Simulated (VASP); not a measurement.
# Mn: single point with PBE

Crystal: Mn.

```xyz
2
Lattice="0.0000 2.4425 2.4425 2.4425 0.0000 2.4425 2.4425 2.4425 0.0000" Properties=species:S:1:pos:R:3 pbc="T T T"
Mn    0.0000    0.0000    0.0000
Mn    1.2213    1.2213    1.2213
```

This isn't the form of Mn at room conditions, which is a 58-atom cubic cell.

```json
{
  "Program": "VASP 6.6.1",
  "Task": "single point",
  "Functional": "PBE",
  "Potentials or basis": "VASP PAW PBE potentials, release 64 (Mn_pv)",
  "Cutoff": "520 eV",
  "k mesh": "19 × 19 × 19",
  "Occupations": "fermi-dirac, width 0.0612256 eV",
  "Spin": "no spin polarisation"
}
```

| Item | Value |
| --- | --- |
| Pressure | 7.1 GPa |
| Band gap on the k mesh | zero (bands 13 and 14 overlap by 0.65 eV) |

Levels at points of the mesh, in eV from the Fermi level:
```csv
k point,band 11,band 12,band 13,band 14,band 15,band 16
"(0.00, 0.00, 0.00)",-1.77,-1.77,0.45,0.45,0.45,2.38
```

Wall time 47 s on 1 thread of Intel(R) Xeon(R) 6975P-C (Granite Rapids) (shared host), peak memory 0.23 GiB.

Caveat: the cell stands under pressure; the run has no spin polarisation. Spin polarisation is off, so any magnetic state and its effect on volume and gap are missing.
